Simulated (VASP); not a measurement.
# SiO2 (P1) in VASP: further runs, part 2 of 2

VASP 6.6.1. Earlier steps stand in the parts before.

### Step 3. Single point, r2SCAN

File POSCAR:

```
SiO2
1.0
   -4.9545800000      4.9545800000      7.3113420000
    4.9545800000     -4.9545800000      7.3113420000
    4.9545800000      4.9545800000     -7.3113420000
Si O
16 32
Direct
    0.0003740000      0.0049380000     -0.0036790000
    0.3789200000      0.1239760000      0.2489670000
   -0.0064260000     -0.0009430000      0.4993190000
    0.3737350000      0.1252730000      0.7447250000
    0.0012950000      0.4987660000      0.0018140000
    0.3770830000      0.6291290000      0.2490900000
   -0.0011190000      0.4979250000      0.5065410000
    0.3671580000      0.6292340000      0.7471110000
    0.4981590000      0.0065040000      0.0008280000
    0.8741490000      0.1240990000      0.2492110000
    0.4982310000     -0.0014730000      0.5076650000
    0.8770940000      0.1211080000      0.7591790000
    0.5002590000      0.5033330000      0.0047470000
    0.8743330000      0.6244280000      0.2498200000
    0.5013830000      0.5001940000      0.4954480000
    0.8659220000      0.6249690000      0.7543610000
    0.1950040000      0.1115150000      0.1732230000
    0.4887740000      0.3169510000      0.4232710000
    0.3914300000      0.0586540000      0.0751580000
    0.4357690000      0.0088450000      0.3206480000
    0.1871860000      0.1118330000      0.6763600000
    0.4825500000      0.3109210000      0.9154330000
    0.3871180000      0.0538230000      0.5710010000
    0.4418510000      0.0054110000      0.8297610000
    0.1851610000      0.6085050000      0.1694970000
    0.4857160000      0.8093960000      0.4276140000
    0.3817230000      0.5581800000      0.0728420000
    0.4292330000      0.5216210000      0.3170940000
    0.1868870000      0.6082430000      0.6759230000
    0.4813990000      0.8121880000      0.9247890000
    0.3963760000      0.5529990000      0.5826310000
    0.4412450000      0.5121970000      0.8278110000
    0.6868020000      0.1074210000      0.1815230000
    0.9783450000      0.2982580000      0.4229080000
    0.8885280000      0.0639710000      0.0757990000
    0.9369150000      0.0154200000      0.3304320000
    0.6905650000      0.1085660000      0.6687540000
    0.9870710000      0.3092130000      0.9192160000
    0.8839880000      0.0605010000      0.5809820000
    0.9357880000      0.0083820000      0.8292490000
    0.6830180000      0.6135350000      0.1788130000
    0.9865800000      0.8115620000      0.4223660000
    0.8860240000      0.5593250000      0.0750240000
    0.9341740000      0.5123790000      0.3203770000
    0.6846020000      0.6089850000      0.6711480000
    0.9884740000      0.8088820000      0.9272870000
    0.8879100000      0.5661530000      0.5767360000
    0.9365860000      0.5082680000      0.8238930000
```

File INCAR.step1:

```
PREC = Accurate
ENCUT = 660
ISMEAR = 0
SIGMA = 0.01
LREAL = Auto
LASPH = T
NELM = 120
NBANDS = 158
GGA = PE
ALGO = Normal
EDIFF = 1E-5
LWAVE = T
LCHARG = F
GGA_COMPAT = F
KPAR = 4
```

File INCAR.step2:

```
PREC = Accurate
ENCUT = 660
EDIFF = 1E-6
ISMEAR = 0
SIGMA = 0.01
LREAL = Auto
LASPH = T
NELM = 120
ALGO = Normal
ISIF = 2
LWAVE = F
LCHARG = T
METAGGA = R2SCAN
LMIXTAU = T
LVHAR = T
NBANDS = 158
ISTART = 1
GGA_COMPAT = F
KPAR = 4
```

File KPOINTS:

```
regular mesh
0
Gamma
  3 3 3
```

Potentials or basis: VASP PAW PBE potentials, release 64 (Si, O).

Command:

```console
cat potpaw_PBE.64/Si/POTCAR potpaw_PBE.64/O/POTCAR > POTCAR
cp INCAR.step1 INCAR
mpirun -np 4 vasp_std > vasp.out
cp INCAR.step2 INCAR
mpirun -np 4 vasp_std > vasp.out
```

OUTCAR:

```text
PREC = Accurate
   ENCUT = 660
   EDIFF = 1E-6
   ISMEAR = 0
   LREAL = Auto
   LASPH = T
   NELM = 120
   ISIF = 2
   METAGGA = R2SCAN
   ISTART = 1

 ion  position               nearest neighbor table
   1  0.000  0.005  0.996-  40 1.48  35 1.64  17 1.66  46 1.71  12 2.90   2 3.11  10 3.12  16 3.13

   2  0.379  0.124  0.249-  17 1.58  19 1.60  20 1.61  18 1.65   9 3.02  15 3.09   1 3.11
   3  0.994  0.999  0.499-  36 1.60  42 1.62  39 1.63  21 1.66  14 3.07  10 3.08  12 3.09   4 3.12

   4  0.374  0.125  0.745-  22 1.59  23 1.60  21 1.62  24 1.76  11 2.97   9 3.08  13 3.10   3 3.12
[... 52 lines left out ...]
  47  0.888  0.566  0.577-   7 1.58  16 1.71
  48  0.937  0.508  0.824-   5 1.62  16 1.64

  LATTYP: Found a body centered tetragonal cell.
 ALAT       =     9.9091600000
 C/A-ratio  =     1.4756734173

  Lattice vectors:

 A1 = (  -4.9545800000,   4.9545800000,   7.3113420000)
 A2 = (   4.9545800000,  -4.9545800000,   7.3113420000)
 A3 = (   4.9545800000,   4.9545800000,  -7.3113420000)

Analysis of symmetry for initial positions (statically):
=====================================================================
 Subroutine PRICEL returns:
 Original cell was already a primitive cell.

 Routine SETGRP: Setting up the symmetry group for a
 body centered tetragonal supercell.

 Subroutine GETGRP returns: Found  1 space group operations
 (whereof  1 operations were pure point group operations)
 out of a pool of 16 trial point group operations.

The static configuration has the point symmetry C_1 .

Analysis of symmetry for dynamics (positions and initial velocities):
=====================================================================
 Subroutine PRICEL returns:
[... 211 lines left out ...]
  volume/ion in A,a.u.               =      14.96       100.93
  Fermi-wavevector in a.u.,A,eV,Ry     =   1.160908  2.193798 18.336680  1.347708
  Thomas-Fermi vector in A             =   2.297486
   LORBIT       =      0    0 simple, 1 ext, 2 COOP (PROOUT), +10 PAW based schemes
   METAGGA = R2SCAN    functional components
   LHFCALC =     F    Hartree Fock is set to
   AEXX    =    0.0000 exact exchange contribution
   IVDW    =     0    specifies the selected vdW correction
   LEPSILON=     F    determine dielectric tensor
   LRPA    =     F    only Hartree local field effects (RPA)
 non-spin polarized calculation
 Gauss-broadening in eV      SIGMA  =   0.01
  energy-cutoff  :      660.00
  volume of cell :      717.91
 maximum number of plane-waves:     27669
 NGX is ok and might be reduce to    90
   NGX = 43   NGY = 43   NGZ = 43

 number of electron     256.0000000 magnetization

 Free energy of the ion-electron system (eV)
  ---------------------------------------------------
  ext. energy  EPLUGINS =         0.00000000
  ---------------------------------------------------
  free energy    TOTEN  =      -473.27154896 eV

  energy without entropy =     -473.27154896  energy(sigma->0) =     -473.27154896

 E-fermi :  -0.4895     XC(G=0):  -8.5977

 val. band max:       -0.5414724351   @ k =   0.0000   0.0000   0.0000
 cond. band min:       5.5659664025   @ k =   0.0000   0.0000   0.0000
 fundamental gap:      6.1074388376
 Fermi energy:        -0.4894677927

 k-point     1 :       0.0000    0.0000    0.0000
  band No.  band energies     occupation
      1     -21.5694      2.00000
      2     -21.2353      2.00000
      3     -20.9873      2.00000
      4     -20.7385      2.00000
      5     -20.6298      2.00000
      6     -20.5081      2.00000
[... 1991 lines left out ...]
    139       9.0290      0.00000
    140       9.0622      0.00000
 [bands above 140 left out]

------------------------ aborting loop because EDIFF is reached ----------------------------------------

  FORCE on cell =-STRESS in cart. coord.  units (eV):
  Direction    XX          YY          ZZ          XY          YZ          ZX
  --------------------------------------------------------------------------------------
  -------------------------------------------------------------------------------------
  Total        4.1995854      5.9409392      3.3496622      2.6476602      4.2456474     -5.1585359
  in kB        9.3723009     13.2585158      7.4755098      5.9088376      9.4750984    -11.5124104
  external PRESSURE =      10.0354422 kB  Pullay stress =       0.0000000 kB

 VOLUME and BASIS-vectors are now :
 -----------------------------------------------------------------------------
  energy-cutoff  :      660.00
  volume of cell :      717.91
      direct lattice vectors                 reciprocal lattice vectors
    -4.954580000  4.954580000  7.311342000     0.000000000  0.100916728  0.068386898
     4.954580000 -4.954580000  7.311342000     0.100916728  0.000000000  0.068386898
     4.954580000  4.954580000 -7.311342000     0.100916728  0.100916728  0.000000000

 POSITION                                       TOTAL-FORCE (eV/Angst)
 -----------------------------------------------------------------------------------
      4.95896      4.91374     -7.24561         0.953205      6.856391     -4.879193
     -0.02961      2.49667      1.85656         0.432325      1.240825      0.240990
      2.50108      2.44675     10.91811         0.523050      0.850876      0.145408
      2.45877      4.92082     -1.79652         0.559056      1.384410     -2.606942
      2.47375     -2.45577      3.64285        -0.236484     -0.797015     -0.444313
      2.48292     -0.01465      5.53558         1.107410     -3.329649     -0.507157
[... 40 lines left out ...]
      1.26331      4.45166      6.41444         1.447860      0.276615     -1.577201
      1.95991      6.20418      4.54006         0.485839     -0.888546      0.131042
 -----------------------------------------------------------------------------------
    total drift:                               -0.008424      0.001273     -0.016169

  FREE ENERGIE OF THE ION-ELECTRON SYSTEM (eV)
  ---------------------------------------------------
  free  energy   TOTEN  =      -473.2715489560 eV

  energy  without entropy=     -473.2715489560  energy(sigma->0) =     -473.27154896
```

OUTCAR.step1:

```text
PREC = Accurate
   ENCUT = 660
   ISMEAR = 0
   LREAL = Auto
   LASPH = T
[... 2367 lines left out ...]
      2.47375     -2.45577      3.64285        -0.196010     -0.790394     -0.481046
      2.48292     -0.01465      5.53558         1.156928     -3.369977     -0.405997
[... 40 lines left out ...]
      1.26331      4.45166      6.41444         1.514656      0.005672     -1.560631
      1.95991      6.20418      4.54006         0.178038     -0.865116      0.151223
 -----------------------------------------------------------------------------------
    total drift:                               -0.009102      0.000617     -0.014411

  FREE ENERGIE OF THE ION-ELECTRON SYSTEM (eV)
  ---------------------------------------------------
  free  energy   TOTEN  =      -376.2475811860 eV

  energy  without entropy=     -376.2475811860  energy(sigma->0) =     -376.24758119
```

Wall time 76 min (4 MPI ranks of AMD EPYC 9R45 (Zen 5), shared host); peak memory 2.4 GiB.

Results:

```yaml
Free_energy: -473.2715 eV
Pressure: 1.0 GPa
Largest_force: 8.469 eV/Å
Band_gap_on_the_k_mesh: 6.11 eV
```

Forces on the atoms (eV/Å):
```
Si   0.953  6.856 -4.879
Si   0.432  1.241  0.241
Si   0.523  0.851  0.145
Si   0.559  1.384 -2.607
Si  -0.236 -0.797 -0.444
Si   1.107 -3.330 -0.507
Si  -2.287 -1.635  0.400
Si  -1.897  4.637  0.572
Si  -1.673  4.607 -2.171
Si  -2.404 -1.035 -2.716
Si  -4.217 -0.234  4.389
Si  -0.202 -1.898  2.309
Si  -0.904 -1.704  0.045
Si   0.673 -1.166 -0.441
Si   0.647 -2.520 -0.518
Si  -2.322  2.703  2.981
O    0.201 -2.395 -1.364
O   -1.872 -0.063 -0.628
O    1.917 -0.982 -0.928
O    1.038  1.659 -1.128
O   -0.607 -0.248 -0.271
O    0.132  0.513 -0.003
O    2.422 -0.878 -1.678
O   -0.493 -5.572  4.479
O    0.492  0.710  0.773
O    1.703  0.112  1.392
O   -1.346 -0.391  1.508
O   -0.859  5.779 -4.080
O    0.178 -2.013 -1.429
O    0.743 -0.443  0.720
O    0.135 -1.061  0.584
O    1.033 -1.281  0.415
O   -0.341 -0.224  0.677
O    5.154  0.461  4.250
O   -0.293  0.199  0.432
O   -0.494 -0.263  0.002
O    0.721 -0.939 -1.933
O    0.390  0.563 -0.520
O   -1.321  0.667  0.701
O   -1.765 -3.677  2.631
O   -0.110  1.697  1.130
O    0.361 -0.131  0.013
O   -0.500 -0.096  0.411
O    0.249  3.049 -2.232
O    0.836 -1.124 -0.259
O    1.611 -0.976  0.980
O    1.448  0.277 -1.577
O    0.486 -0.889  0.131
```

Stress tensor (GPa, compression positive):
```
 0.94  0.59 -1.15
 0.59  1.33  0.95
-1.15  0.95  0.75
```

Levels at points of the mesh, in eV from the valence-band top:
```csv
k point,band 125,band 126,band 127,band 128,band 129,band 130,band 131,band 132
"(0.00, 0.00, 0.00)",-0.34,-0.28,-0.08,0.00,6.11,8.31,8.42,8.55
```

Caveat: the PAW data sets were made with another functional, which shifts forces and pressure a little. A k mesh can miss the band edges.
